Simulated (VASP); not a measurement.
# ZnCd3 (I4/mmm) in VASP: single point with PBEsol

Aim: the single point of ZnCd3 with PBEsol.

Program: VASP 6.6.1. These are calculated values, not measurements. Logs are shortened: lines on timing, memory, paths and dates and some standing lists are left out, and cuts for length are marked.

**1. The cell of the first run**

It takes space group I4/mmm (No. 139, tetragonal). The conventional cell has a = 4.207 Å, b = 4.207 Å, c = 8.524 Å, α = 90.00°, β = 90.00°, γ = 90.00°. Within 3.9 Å of Cd (site symmetry 4/mmm) lie 4 Zn at 2.97 Å and 8 Cd at 2.99 Å. Within 3.9 Å of Cd (site symmetry -4m2) lie 8 Cd at 2.97 to 2.99 Å and 4 Zn at 2.99 Å. Within 3.9 Å of Zn (site symmetry 4/mmm) lie 12 Cd at 2.97 to 2.99 Å.

**2. Single point, PBEsol (Mg replaced by Cd, lengths x 1.010, strained)**

Input file INCAR:

```
ALGO     = Fast           # electronic algorithm
EDIFF    = 1E-7           # SCF threshold, eV
ENCUT    = 520            # plane-wave cutoff, eV
GGA      = PS             # functional
ISIF     = 2              # what is computed and relaxed
ISMEAR   = 0              # smearing method
LASPH    = T              # aspherical terms in the spheres
LCHARG   = F              # write CHGCAR
LREAL    = F              # projectors in reciprocal space
LWAVE    = F              # write WAVECAR
NBANDS   = 32             # bands
NELM     = 100            # most SCF steps
PREC     = Accurate       # precision mode
SIGMA    = 0.1            # smearing width, eV
```

Input file KPOINTS:

```
k-points
0
Gamma
  14 14 14
```

Input file POSCAR:

```
ZnCd3
1.0
   -2.1033081179      2.1033081179      4.2620581776
    2.1033081179     -2.1033081179      4.2620581776
    2.1033081179      2.1033081179     -4.2620581776
Cd Zn
3 1
Direct
    0.5000000000      0.5000000000      0.0000000000
    0.2500000000      0.7500000000      0.5000000000
    0.7500000000      0.2500000000      0.5000000000
    0.0000000000      0.0000000000      0.0000000000
```

Potentials or basis: VASP PAW PBE potentials, release 64 (Cd, Zn).

Started as:

```bash
$ cat potpaw_PBE.64/Cd/POTCAR potpaw_PBE.64/Zn/POTCAR > POTCAR
$ mpirun -np 1 vasp_std > vasp.out
```

OUTCAR:

```text
EDIFF = 1E-7
   ENCUT = 520
   GGA = PS
   ISIF = 2
   ISMEAR = 0
   LASPH = T
   LREAL = F
   NELM = 100
   PREC = Accurate

 ion  position               nearest neighbor table
   1  0.500  0.500  0.000-   4 2.97   4 2.97   4 2.97   4 2.97   3 2.99   2 2.99   3 2.99   3 2.99
                             2 2.99   2 2.99   3 2.99   2 2.99
   2  0.250  0.750  0.500-   3 2.97   3 2.97   3 2.97   3 2.97   4 2.99   1 2.99   4 2.99   1 2.99
                             4 2.99   4 2.99   1 2.99   1 2.99
   3  0.750  0.250  0.500-   2 2.97   2 2.97   2 2.97   2 2.97   4 2.99   1 2.99   4 2.99   4 2.99
                             1 2.99   1 2.99   4 2.99   1 2.99
   4  0.000  0.000  0.000-   1 2.97   1 2.97   1 2.97   1 2.97   3 2.99   2 2.99   3 2.99   2 2.99
                             3 2.99   3 2.99   2 2.99   2 2.99

  LATTYP: Found a body centered tetragonal cell.
 ALAT       =     4.2066162358
 C/A-ratio  =     2.0263594009

  Lattice vectors:

 A1 = (  -2.1033081179,   2.1033081179,   4.2620581776)
 A2 = (   2.1033081179,  -2.1033081179,   4.2620581776)
 A3 = (   2.1033081179,   2.1033081179,  -4.2620581776)

Analysis of symmetry for initial positions (statically):
=====================================================================
 Subroutine PRICEL returns:
 Original cell was already a primitive cell.

 Routine SETGRP: Setting up the symmetry group for a
 body centered tetragonal supercell.

 Subroutine GETGRP returns: Found 16 space group operations
 (whereof 16 operations were pure point group operations)
 out of a pool of 16 trial point group operations.

The static configuration has the point symmetry D_4h.

Analysis of symmetry for dynamics (positions and initial velocities):
=====================================================================
 Subroutine PRICEL returns:
 Original cell was already a primitive cell.

 Routine SETGRP: Setting up the symmetry group for a
 body centered tetragonal supercell.

 Subroutine GETGRP returns: Found 16 space group operations
 (whereof 16 operations were pure point group operations)
 out of a pool of 16 trial point group operations.

The dynamic configuration has the point symmetry D_4h.

 Subroutine INISYM returns: Found 16 space group operations
 (whereof 16 operations are pure point group operations),
 and found     1 'primitive' translations

----------------------------------------------------------------------------------------

                                     Primitive cell

  volume of cell :      75.4198

  direct lattice vectors                    reciprocal lattice vectors
    -2.103308118  2.103308118  4.262058178     0.000000000  0.237720758  0.117314213
     2.103308118 -2.103308118  4.262058178     0.237720758  0.000000000  0.117314213
     2.103308118  2.103308118 -4.262058178     0.237720758  0.237720758  0.000000000

  length of vectors
     5.197398386  5.197398386  5.197398386     0.265092028  0.265092028  0.336187920

  position of ions in fractional coordinates (direct lattice)
     0.500000000  0.500000000  0.000000000
     0.250000000  0.750000000  0.500000000
     0.750000000  0.250000000  0.500000000
     0.000000000  0.000000000  0.000000000

  ion indices of the primitive-cell ions
   primitive index   ion index
                 1           1
                 2           2
                 3           3
                 4           4

----------------------------------------------------------------------------------------

 KPOINTS: k-points

Automatic generation of k-mesh.
 Grid dimensions read from file:
 generate k-points for:   14   14   14

 Generating k-lattice:

  Cartesian coordinates                     Fractional coordinates (reciprocal lattice)
     0.000000000  0.016980054  0.008379587     0.071428571  0.000000000 -0.000000000
     0.016980054  0.000000000  0.008379587     0.000000000  0.071428571 -0.000000000
     0.016980054  0.016980054  0.000000000     0.000000000  0.000000000  0.071428571

  Length of vectors
     0.018935145  0.018935145  0.024013423

  Shift w.r.t. Gamma in fractional coordinates (k-lattice)
     0.000000000  0.000000000  0.000000000

 Subroutine IBZKPT returns following result:
 ===========================================

 Found    244 irreducible k-points:

 Following reciprocal coordinates:
            Coordinates               Weight
  0.000000  0.000000  0.000000      1.000000
  0.071429  0.000000  0.000000      8.000000
  0.142857 -0.000000  0.000000      8.000000
  0.214286 -0.000000  0.000000      8.000000
  0.285714  0.000000  0.000000      8.000000
  0.357143 -0.000000  0.000000      8.000000
[... 16 lines left out ...]
  0.214286  0.142857  0.000000     16.000000
  0.285714  0.142857  0.000000     16.000000
 [... further k-points ...]
   k-points           NKPTS =    244   k-points in BZ     NKDIM =    244   number of bands    NBANDS=     32
   number of dos      NEDOS =    301   number of ions     NIONS =      4
   total plane-waves  NPLWV =  64000
   dimension x,y,z NGX =    40 NGY =   40 NGZ =   40
   dimension x,y,z NGXF=    80 NGYF=   80 NGZF=   80
   ions per type =               3   1
   NGX,Y,Z   is equivalent  to a cutoff of  12.79, 12.79, 12.79 a.u.
   NGXF,Y,Z  is equivalent  to a cutoff of  25.59, 25.59, 25.59 a.u.
 SYSTEM =  unknown system
   PREC   = accura    normal or accurate (medium, high low for compatibility)
   ISTART =      0    job   : 0-new  1-cont  2-samecut
   ICHARG =      2    charge: 1-file 2-atom 10-const
   ISPIN  =      1    spin polarized calculation?
   LNONCOLLINEAR =      F non collinear calculations
   LSORBIT =      F    spin-orbit coupling
   LASPH  =      T    aspherical Exc in radial PAW
   ENCUT  =  520.0 eV  38.22 Ry    6.18 a.u.   9.66  9.66  9.66*2*pi/ulx,y,z
   NELM   =    100;   NELMIN=  2; NELMDL= -5     # of ELM steps
   EDIFF  = 0.1E-06   stopping-criterion for ELM
   LREAL  =      F    real-space projection
   EDIFFG = 0.1E-05   stopping-criterion for IOM
   NSW    =      0    number of steps for IOM
   IBRION =     -1    ionic relax: 0-MD 1-quasi-New 2-CG
   NFREE  =      0    steps in history (QN), initial steepest desc. (CG)
   ISIF   =      2    stress and relaxation
   ISYM   =      2    0-nonsym 1-usesym 2-fastsym
   POTIM  = 0.5000    time-step for ionic-motion
   TEBEG  =    0.0;   TEEND  =   0.0 temperature during run
   PSTRESS=    0.0 pullay stress
   NELECT =      48.0000    total number of electrons
   NUPDOWN=      -1.0000    fix difference up-down
   EMIN   =  10.00;   EMAX   =-10.00  energy-range for DOS
   EFERMI =   0.00;   METHOD = LEGACY
   ISMEAR =     0;   SIGMA  =   0.10  broadening in eV -4-tet -1-fermi 0-gaus
   EFERMI_NEDOS =   21; number of points for ismear=-14 and -15
   IALGO  =     68    algorithm
   IMIX   =      4    mixing-type and parameters
     AMIX     =   0.40;   BMIX     =  1.00
     AMIX_MAG =   1.60;   BMIX_MAG =  1.00
  volume/ion in A,a.u.               =      18.85       127.24
  Fermi-wavevector in a.u.,A,eV,Ry     =   1.408187  2.661087 26.980208  1.982989
  Thomas-Fermi vector in A             =   2.530370
   LORBIT       =      0    0 simple, 1 ext, 2 COOP (PROOUT), +10 PAW based schemes
   GGA     = PS    functional components
   LHFCALC =     F    Hartree Fock is set to
   AEXX    =    0.0000 exact exchange contribution
   IVDW    =     0    specifies the selected vdW correction
   LEPSILON=     F    determine dielectric tensor
   LRPA    =     F    only Hartree local field effects (RPA)
 non-spin polarized calculation
 RMM-DIIS sequential band-by-band and
 Gauss-broadening in eV      SIGMA  =   0.10
  energy-cutoff  :      520.00
  volume of cell :       75.42
 maximum number of plane-waves:      2055
   NGX = 19   NGY = 19   NGZ = 19

 number of electron      48.0000001 magnetization

 Free energy of the ion-electron system (eV)
  ---------------------------------------------------
  ext. energy  EPLUGINS =         0.00000000
  ---------------------------------------------------
  free energy    TOTEN  =        -4.91179528 eV

  energy without entropy =       -4.90676007  energy(sigma->0) =       -4.90927767

 E-fermi :   3.2046     XC(G=0): -11.6376

 val. band max:        3.2029520858   @ k =  -0.2143  -0.3571   0.2143
 cond. band min:       3.2087271429   @ k =  -0.2143  -0.2857   0.2143
 fundamental gap:      0.0057750571
 Fermi energy:         3.2045745914

 k-point     1 :       0.0000    0.0000    0.0000
  band No.  band energies     occupation
      1      -6.7834      2.00000
      2      -6.7086      2.00000
      3      -6.5407      2.00000
      4      -6.4422      2.00000
      5      -6.1679      2.00000
      6      -6.1679      2.00000
[... 24 lines left out ...]
     31       7.3679      0.00000
     32      10.7057      0.00000

 k-point     2 :       0.0714    0.0000    0.0000
  band No.  band energies     occupation
      1      -6.7660      2.00000
      2      -6.6935      2.00000
      3      -6.5262      2.00000
      4      -6.3857      2.00000
      5      -6.2314      2.00000
      6      -6.2301      2.00000
[... 24 lines left out ...]
     31       7.9918      0.00000
     32      10.4442      0.00000

 k-point     3 :       0.1429   -0.0000    0.0000
  band No.  band energies     occupation
      1      -6.7146      2.00000
      2      -6.6543      2.00000
      3      -6.4844      2.00000
      4      -6.2975      2.00000
      5      -6.2947      2.00000
      6      -6.2148      2.00000
[... 24 lines left out ...]
     31       9.4544      0.00000
     32       9.8118      0.00000

 k-point     4 :       0.2143   -0.0000    0.0000
  band No.  band energies     occupation
      1      -6.6310      2.00000
      2      -6.6050      2.00000
      3      -6.4206      2.00000
      4      -6.3561      2.00000
      5      -6.3054      2.00000
      6      -6.0635      2.00000
[... 654 lines left out ...]
     31      10.1541      0.00000
     32      10.3188      0.00000

 k-point    23 :       0.2143    0.1429    0.0000
  band No.  band energies     occupation
      1      -6.6476      2.00000
      2      -6.5884      2.00000
      3      -6.4265      2.00000
      4      -6.3834      2.00000
      5      -6.2884      2.00000
      6      -6.0976      2.00000
[... 24 lines left out ...]
     31      10.7570      0.00000
     32      11.4657      0.00000

 k-point    24 :       0.2857    0.1429    0.0000
  band No.  band energies     occupation
      1      -6.6075      2.00000
      2      -6.5493      2.00000
      3      -6.4199      2.00000
      4      -6.3343      2.00000
      5      -6.1933      2.00000
      6      -6.1027      2.00000
[... 24 lines left out ...]
     31      11.0965      0.00000
     32      11.4621      0.00000

 [... further k-points ...]

------------------------ aborting loop because EDIFF is reached ----------------------------------------

  FORCE on cell =-STRESS in cart. coord.  units (eV):
  Direction    XX          YY          ZZ          XY          YZ          ZX
  --------------------------------------------------------------------------------------
  -------------------------------------------------------------------------------------
  Total        1.2410408      1.2410408      0.8333528      0.0000000     -0.0000000      0.0000000
  in kB       26.3640114     26.3640114     17.7033044      0.0000000     -0.0000000      0.0000000
  external PRESSURE =      23.4771091 kB  Pullay stress =       0.0000000 kB

 VOLUME and BASIS-vectors are now :
 -----------------------------------------------------------------------------
  energy-cutoff  :      520.00
  volume of cell :       75.42
      direct lattice vectors                 reciprocal lattice vectors
    -2.103308118  2.103308118  4.262058178     0.000000000  0.237720758  0.117314213
     2.103308118 -2.103308118  4.262058178     0.237720758  0.000000000  0.117314213
     2.103308118  2.103308118 -4.262058178     0.237720758  0.237720758  0.000000000

 POSITION                                       TOTAL-FORCE (eV/Angst)
 -----------------------------------------------------------------------------------
      0.00000      0.00000      4.26206         0.000000     -0.000000      0.000000
      2.10331      0.00000      2.13103        -0.000000      0.000000     -0.000000
      0.00000      2.10331      2.13103         0.000000     -0.000000      0.000000
      0.00000      0.00000      0.00000         0.000000     -0.000000      0.000000
 -----------------------------------------------------------------------------------
    total drift:                               -0.000000     -0.000000      0.000000

  FREE ENERGIE OF THE ION-ELECTRON SYSTEM (eV)
  ---------------------------------------------------
  free  energy   TOTEN  =        -4.9117952779 eV

  energy  without entropy=       -4.9067600712  energy(sigma->0) =       -4.90927767
```

It took 19 min on 1 thread of AMD EPYC 7R43 (Zen 3), shared host; peak memory 0.58 GiB.

Results:

```
Free energy            : -4.9118 eV
Pressure               : 2.3 GPa
Band gap on the k mesh : zero (bands 24 and 25 overlap by 3.51 eV)
```

Caveat: the cell differs from its parent crystal (Mg replaced by Cd, lengths x 1.010, strained); the PAW data sets were made with another functional, which shifts forces and pressure a little.
